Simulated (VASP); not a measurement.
# LiAl72O108 (a cell with a defect) in VASP: notebook

The runs below take LiAl72O108 (a cell with a defect) through single point, with PBE.

Everything below comes from runs of VASP 6.6.1. Logs are shortened: lines on timing, memory, paths and dates and some standing lists are left out, and cuts for length are marked.

## Step 1: The cell of the first run

The cell holds a defect, 181 atoms: a = 14.424 Å, b = 14.424 Å, c = 10.361 Å, α = 62.35°, β = 62.35°, γ = 60.00°.

## Step 2: Single point, PBE

INCAR

```
SYSTEM = LiAl72O108
  PREC = Accurate
  ENCUT = 520
  EDIFF = 1E-6
  ISMEAR = -1
  SIGMA = 0.01
  LREAL = Auto
  LASPH = .TRUE.
  NELM = 80
  ALGO = Normal
  ISIF = 2
  LWAVE = .FALSE.
  LCHARG = .FALSE.
  GGA = PE
  NELECT = 866.0
  NBANDS = 530
  LUSENCCL = .FALSE.
```

KPOINTS

```
regular mesh
0
G
  1 1 1
  0 0 0
```

POSCAR

```
LiAl72O108
1.0
   -7.2118252900     12.4912478100      0.0000000000
  -14.4236505700      0.0000000000      0.0000000000
   -4.8078835200      2.7758328500      8.7484141900
Al O Li
72 108 1
Direct
    0.1174776864      0.1173138453      0.4716685688
    0.0492886082      0.0491320154      0.2786654755
    0.2837421992      0.2838094948      0.2226725847
    0.2156793027      0.2157409617      0.0290696113
    0.1173088731      0.1172239235      0.9720703450
    0.0493693276      0.0491709808      0.7782022950
[... 173 lines left out ...]
    0.9164756716      0.8149307795      0.8749144512
    0.6664876609      0.3334101190      0.0001392252
```

Potentials or basis: VASP PAW PBE potentials, release 64 (Al, O, Li_sv).

Run with:

```sh
$ cat potpaw_PBE.64/Al/POTCAR potpaw_PBE.64/O/POTCAR potpaw_PBE.64/Li_sv/POTCAR > POTCAR
$ mpirun -np 1 vasp_gam > vasp.out
```

OUTCAR:

```text
SYSTEM = LiAl72O108
   PREC = Accurate
   ENCUT = 520
   EDIFF = 1E-6
   ISMEAR = -1
   LREAL = Auto
   LASPH = .TRUE.
   NELM = 80
   ISIF = 2
   GGA = PE
   NELECT = 866.0

 ion  position               nearest neighbor table
   1  0.117  0.117  0.472-  74 1.87  78 1.87  77 1.88 105 1.99  79 1.99 154 1.99   6 2.68  56 2.81
                            24 2.82   8 2.82  26 3.24   2 3.25  10 3.25
   2  0.049  0.049  0.279-  74 1.87 101 1.87 150 1.88  99 1.99  73 1.99 148 1.99   5 2.68  19 2.82
                            67 2.82  51 2.82  17 3.25   1 3.25  49 3.25
   3  0.284  0.284  0.223- 109 1.87  75 1.87  88 1.88  78 1.98  86 1.98 113 2.00   8 2.68  10 2.81
                            34 2.82  26 2.82  28 3.24   4 3.25  12 3.26
   4  0.216  0.216  0.029-  75 1.87  76 1.87  73 1.87  84 1.99 119 1.99  92 2.00   7 2.67  29 2.82
                             5 2.82  13 2.83  51 3.24  19 3.25   3 3.25
   5  0.117  0.117  0.972-  84 1.87  80 1.87  83 1.89  73 1.99  99 1.99 148 1.99   2 2.68  52 2.80
                            20 2.82   4 2.82  30 3.24   6 3.25  14 3.26
   6  0.049  0.049  0.778-  80 1.87 107 1.87 156 1.89 105 1.99  79 1.99 154 1.99   1 2.68  23 2.81
                            55 2.82  71 2.82  53 3.24  21 3.25   5 3.25
   7  0.283  0.284  0.723- 115 1.87  81 1.87  94 1.88  92 1.98  84 1.99 119 2.00   4 2.67  14 2.81
                            38 2.82  30 2.83  32 3.21  16 3.25   8 3.26
   8  0.216  0.216  0.529-  81 1.87  79 1.87  82 1.87  78 1.99  86 1.99 113 2.00   3 2.68  25 2.81
                             1 2.82   9 2.82  55 3.24  23 3.25   7 3.26
   9  0.117  0.451  0.472-  86 1.87  90 1.87  89 1.87  91 1.99  81 1.99 166 2.00  14 2.68  64 2.81
                            16 2.82   8 2.82  34 3.24  18 3.25  10 3.26
  10  0.050  0.382  0.277- 162 1.87  86 1.87  77 1.88  75 1.98  85 1.99 160 2.00  13 2.67   3 2.81
                            51 2.82  59 2.83  57 3.21   1 3.25   9 3.26
  11  0.284  0.618  0.222-  87 1.87 100 1.87 121 1.89  98 1.99  90 1.99 125 1.99  16 2.68  18 2.81
                            34 2.82  42 2.82  36 3.24  20 3.25  12 3.25
  12  0.216  0.550  0.028-  85 1.87  87 1.87  88 1.89  96 1.99 104 1.99 131 1.99  15 2.68  37 2.80
                            21 2.82  13 2.82  59 3.24  11 3.25   3 3.26
  13  0.117  0.451  0.971-  92 1.87  95 1.87  96 1.88  85 1.99 160 1.99  75 2.00  10 2.67  60 2.82
                            12 2.82   4 2.83  38 3.24  22 3.25  14 3.25
  14  0.049  0.383  0.778- 168 1.87  92 1.87  83 1.88  91 1.98  81 1.98 166 2.00   9 2.68   7 2.81
                            55 2.82  63 2.82  61 3.24  13 3.25   5 3.26
  15  0.284  0.618  0.722-  93 1.87 106 1.87 127 1.88 104 1.99  96 1.99 131 1.99  12 2.68  22 2.82
                            46 2.82  38 2.82  24 3.25  16 3.25  40 3.25
[... 199 lines left out ...]
 158  0.815  0.352  0.372-  57 1.84  58 1.86  51 1.98  56 2.01
 159  0.852  0.648  0.124-  60 1.87  59 1.87  69 1.99  66 1.99
 160  0.981  0.417  0.124-  51 1.87  60 1.87  13 1.99  10 2.00
 161  0.685  0.584  0.372-  57 1.84  66 1.88  35 1.97  40 2.00
 162  0.918  0.482  0.372-  57 1.84  10 1.87  59 1.98  64 2.00
 163  0.750  0.521  0.619-  64 1.88  62 1.88  39 1.89  57 2.04
 164  0.810  0.354  0.873-  61 1.89  62 1.93 181 1.96  55 2.03  52 2.05
 165  0.852  0.648  0.625-  64 1.87  63 1.87  70 1.99  65 1.99
 166  0.980  0.417  0.625-  55 1.87  64 1.88  14 2.00   9 2.00
 167  0.685  0.583  0.875-  61 1.87  70 1.89  36 1.99  39 1.99
 168  0.917  0.481  0.874-  61 1.85  14 1.87  60 1.99  63 1.99
 169  0.750  0.853  0.125-  68 1.87  43 1.87  66 1.98  69 2.00
 170  0.815  0.686  0.374-  66 1.87  65 1.87  64 1.98  59 2.00
[... 8 lines left out ...]
 179  0.685  0.917  0.876-  54 1.87  69 1.87  47 1.99  44 1.99
 180  0.916  0.815  0.875-  69 1.87  22 1.88  68 1.99  71 1.99
 181  0.666  0.333  0.000- 155 1.96 124 1.96 111 1.96 145 1.96 164 1.96 132 1.96  27 2.17  62 2.17
                            53 2.81  52 2.81  28 2.81  36 2.81  37 2.81  61 2.81

  LATTYP: Found a base centered monoclinic cell.
 ALAT       =    22.3331637557
 B/A-ratio  =     0.6458400040
 C/A-ratio  =     0.4639406111
 COS(beta)  =    -0.3285095199

  Lattice vectors:

 A1 = (  -2.4039417700,   9.7154149600,  -8.7484141900)
 A2 = (  -9.6157670500,  -2.7758328500,  -8.7484141900)
 A3 = (  -4.8078835200,   2.7758328500,   8.7484141900)

Analysis of symmetry for initial positions (statically):
=====================================================================
 Subroutine PRICEL returns:
 Original cell was already a primitive cell.

 Routine SETGRP: Setting up the symmetry group for a
 base centered monoclinic supercell.

 Subroutine GETGRP returns: Found  1 space group operations
 (whereof  1 operations were pure point group operations)
 out of a pool of  4 trial point group operations.

The static configuration has the point symmetry C_1 .

Analysis of symmetry for dynamics (positions and initial velocities):
=====================================================================
 Subroutine PRICEL returns:
 Original cell was already a primitive cell.

 Routine SETGRP: Setting up the symmetry group for a
 base centered monoclinic supercell.

 Subroutine GETGRP returns: Found  1 space group operations
 (whereof  1 operations were pure point group operations)
 out of a pool of  4 trial point group operations.

The dynamic configuration has the point symmetry C_1 .

 Subroutine INISYM returns: Found  1 space group operations
 (whereof  1 operations are pure point group operations),
 and found     1 'primitive' translations

----------------------------------------------------------------------------------------

                                     Primitive cell

  volume of cell :    1576.1965

  direct lattice vectors                    reciprocal lattice vectors
    -7.211825290 12.491247810  0.000000000     0.000000000  0.080056053 -0.025401429
   -14.423650570  0.000000000  0.000000000    -0.069330576 -0.040028027 -0.025401429
    -4.807883520  2.775832850  8.748414190     0.000000000  0.000000000  0.114306431

  length of vectors
    14.423650573 14.423650570 10.361261641     0.083989310  0.083989310  0.114306431

  position of ions in fractional coordinates (direct lattice)
     0.117477686  0.117313845  0.471668569
     0.049288608  0.049132015  0.278665475
     0.283742199  0.283809495  0.222672585
     0.215679303  0.215740962  0.029069611
     0.117308873  0.117223923  0.972070345
     0.049369328  0.049170981  0.778202295
[... 87 lines left out ...]
     0.314082587  0.416814855  0.626266302
     0.018629250  0.583528189  0.874490489
   k-points           NKPTS =      1   k-points in BZ     NKDIM =      1   number of bands    NBANDS=    530
   number of dos      NEDOS =    301   number of ions     NIONS =    181
   total plane-waves  NPLWV = 933120
   dimension x,y,z NGX =   108 NGY =  108 NGZ =   80
   dimension x,y,z NGXF=   216 NGYF=  216 NGZF=  160
   ions per type =              72 108   1
   NGX,Y,Z   is equivalent  to a cutoff of  12.45, 12.45, 12.84 a.u.
   NGXF,Y,Z  is equivalent  to a cutoff of  24.90, 24.90, 25.67 a.u.
 SYSTEM =  LiAl72O108
   PREC   = accura    normal or accurate (medium, high low for compatibility)
   ISTART =      0    job   : 0-new  1-cont  2-samecut
   ICHARG =      2    charge: 1-file 2-atom 10-const
   ISPIN  =      1    spin polarized calculation?
   LNONCOLLINEAR =      F non collinear calculations
   LSORBIT =      F    spin-orbit coupling
   LASPH  =      T    aspherical Exc in radial PAW
   ENCUT  =  520.0 eV  38.22 Ry    6.18 a.u.  26.82 26.82 19.27*2*pi/ulx,y,z
   NELM   =     80;   NELMIN=  2; NELMDL= -5     # of ELM steps
   EDIFF  = 0.1E-05   stopping-criterion for ELM
   LREAL  =      T    real-space projection
   EDIFFG = 0.1E-04   stopping-criterion for IOM
   NSW    =      0    number of steps for IOM
   IBRION =     -1    ionic relax: 0-MD 1-quasi-New 2-CG
   NFREE  =      0    steps in history (QN), initial steepest desc. (CG)
   ISIF   =      2    stress and relaxation
   ISYM   =      2    0-nonsym 1-usesym 2-fastsym
   POTIM  = 0.5000    time-step for ionic-motion
   TEBEG  =    0.0;   TEEND  =   0.0 temperature during run
   PSTRESS=    0.0 pullay stress
   NELECT =     866.0000    total number of electrons
   NUPDOWN=      -1.0000    fix difference up-down
   EMIN   =  10.00;   EMAX   =-10.00  energy-range for DOS
   EFERMI =   0.00;   METHOD = LEGACY
   ISMEAR =    -1;   SIGMA  =   0.01  broadening in eV -4-tet -1-fermi 0-gaus
   EFERMI_NEDOS =   21; number of points for ismear=-14 and -15
   IALGO  =     38    algorithm
   IMIX   =      4    mixing-type and parameters
     AMIX     =   0.40;   BMIX     =  1.00
     AMIX_MAG =   1.60;   BMIX_MAG =  1.00
  volume/ion in A,a.u.               =       8.71        58.77
  Fermi-wavevector in a.u.,A,eV,Ry     =   1.340841  2.533822 24.461304  1.797855
  Thomas-Fermi vector in A             =   2.469122
   LORBIT       =      0    0 simple, 1 ext, 2 COOP (PROOUT), +10 PAW based schemes
   GGA     = PE    functional components
   LHFCALC =     F    Hartree Fock is set to
   AEXX    =    0.0000 exact exchange contribution
   IVDW    =     0    specifies the selected vdW correction
   LEPSILON=     F    determine dielectric tensor
   LRPA    =     F    only Hartree local field effects (RPA)
 non-spin polarized calculation
  energy-cutoff  :      520.00
  volume of cell :     1576.20
 maximum number of plane-waves:     21216
 NGX is ok and might be reduce to   108

 number of electron     866.0000137 magnetization

 Free energy of the ion-electron system (eV)
  ---------------------------------------------------
  ext. energy  EPLUGINS =         0.00000000
  ---------------------------------------------------
  free energy    TOTEN  =     -1357.16570114 eV

  energy without entropy =    -1357.16570114  energy(sigma->0) =    -1357.16570114

 E-fermi :   6.2468     XC(G=0): -11.5493

 val. band max:        5.8495109722   @ k =   0.0000   0.0000   0.0000
 cond. band min:      11.6909348419   @ k =   0.0000   0.0000   0.0000
 fundamental gap:      5.8414238697
 Fermi energy:         6.2468253606

 k-point     1 :       0.0000    0.0000    0.0000
  band No.  band energies     occupation
      1     -37.0793      2.00000
      2     -13.1897      2.00000
      3     -12.6903      2.00000
      4     -12.6810      2.00000
      5     -12.6526      2.00000
      6     -12.6293      2.00000
[... 437 lines left out ...]
    444      14.2339      0.00000
    445      14.6396      0.00000
 [bands above 445 left out]

------------------------ aborting loop because EDIFF is reached ----------------------------------------

  FORCE on cell =-STRESS in cart. coord.  units (eV):
  Direction    XX          YY          ZZ          XY          YZ          ZX
  --------------------------------------------------------------------------------------
  -------------------------------------------------------------------------------------
  Total       -9.7799543     -9.1725306     -0.5802914      0.5480131     -0.1673259      0.2889255
  in kB       -9.9411598     -9.3237238     -0.5898565      0.5570462     -0.1700839      0.2936879
  external PRESSURE =      -6.6182467 kB  Pullay stress =       0.0000000 kB

 VOLUME and BASIS-vectors are now :
 -----------------------------------------------------------------------------
  energy-cutoff  :      520.00
  volume of cell :     1576.20
      direct lattice vectors                 reciprocal lattice vectors
    -7.211825290 12.491247810  0.000000000     0.000000000  0.080056053 -0.025401429
   -14.423650570  0.000000000  0.000000000    -0.069330576 -0.040028027 -0.025401429
    -4.807883520  2.775832850  8.748414190     0.000000000  0.000000000  0.114306431

 POSITION                                       TOTAL-FORCE (eV/Angst)
 -----------------------------------------------------------------------------------
     -4.80705      2.77672      4.12635        -0.005257     -0.006548     -0.009532
     -2.40392      1.38921      2.43788        -0.003791     -0.007654      0.009431
     -7.21045      4.16240      1.94803         0.000656     -0.004143     -0.014617
     -4.80698      2.77480      0.25431        -0.003673     -0.002190      0.006220
     -7.21041      4.16364      8.50407        -0.006147     -0.004721     -0.011502
     -4.80677      2.77684      6.80804        -0.007046     -0.002983      0.008088
[... 173 lines left out ...]
    -22.57023     13.87654      7.65411        -0.000386      0.001890     -0.002945
     -9.61625      8.32565      0.00122        -0.002454      0.000291     -0.001202
 -----------------------------------------------------------------------------------
    total drift:                               -0.006505     -0.019659     -0.000402

  FREE ENERGIE OF THE ION-ELECTRON SYSTEM (eV)
  ---------------------------------------------------
  free  energy   TOTEN  =     -1357.1657011423 eV

  energy  without entropy=    -1357.1657011423  energy(sigma->0) =    -1357.16570114
```

Run time: 4.1 min. Hardware: 1 × NVIDIA H100 80GB with 1 thread of AMD EPYC 7R13 (Zen 3), shared host; peak memory 2.2 GiB.

Results:

```yaml
Free_energy: -1357.1657 eV
Largest_force: 0.020 eV/Å
```

Caveat: the k points lie up to 0.72 Å⁻¹ apart; the cell carries a net charge on a neutralising background, which shifts energy and pressure; the cell is charged against a uniform background, so pressure and absolute levels hang on convention; the cutoff is under 1.25 times the usual one of these potentials, so pressure, stress and relaxed cells hold a basis-set (Pulay) error.

## Step 3: Single point, PBE

INCAR

```
SYSTEM = LiAl72O108
PREC = Accurate
ENCUT = 520
EDIFF = 1E-7
ISMEAR = -1
SIGMA = 0.01
LREAL = Auto
LASPH = .TRUE.
NELM = 100
ALGO = Normal
ISIF = 2
LWAVE = .FALSE.
LCHARG = .TRUE.
GGA = PE
LELF = .TRUE.
LVHAR = .TRUE.
NBANDS = 530
NELECT = 866.0
LUSENCCL = .FALSE.
```

KPOINTS is that of step 2.

POSCAR

```
LiAl72O108
1.0
   -7.2118252900     12.4912478100      0.0000000000
  -14.4236505700      0.0000000000      0.0000000000
   -4.8078835200      2.7758328500      8.7484141900
Al O Li
72 108 1
Direct
    0.1169566356      0.1172145155      0.4725031200
    0.0489373197      0.0493095751      0.2788196749
    0.2827300461      0.2829321578      0.2248697829
    0.2153190823      0.2156645747      0.0297305311
    0.1170030795      0.1172662292      0.9724903068
    0.0489066754      0.0491524195      0.7790330741
[... 173 lines left out ...]
    0.9166884080      0.8148384095      0.8750760805
    0.4997653032      0.4999783571     -0.2494686411
```

Potentials or basis: VASP PAW PBE potentials, release 64 (Al, O, Li_sv).

Run with:

```sh
$ cat potpaw_PBE.64/Al/POTCAR potpaw_PBE.64/O/POTCAR potpaw_PBE.64/Li_sv/POTCAR > POTCAR
$ mpirun -np 1 vasp_gam > vasp.out
```

It took 5.4 min on 1 × NVIDIA H100 80GB with 1 thread of AMD EPYC 7R13 (Zen 3), shared host; peak memory 2.2 GiB.

The run converged. Its results:

| Quantity | Value |
| --- | --- |
| Free energy | -1357.1658 eV |
| Largest force | 0.027 eV/Å |

Levels at points of the mesh, in eV from the Fermi level:
```csv
k point,band 429,band 430,band 431,band 432,band 433,band 434,band 435,band 436,band 437,band 438
"(0.00, 0.00, 0.00)",-0.52,-0.52,-0.41,-0.41,-0.36,5.48,7.40,7.41,7.42,7.45
```

Caveat: the k points lie up to 0.72 Å⁻¹ apart; the cell carries a net charge on a neutralising background, which shifts energy and pressure; the cell is charged against a uniform background, so pressure and absolute levels hang on convention; the cutoff is under 1.25 times the usual one of these potentials, so pressure, stress and relaxed cells hold a basis-set (Pulay) error.
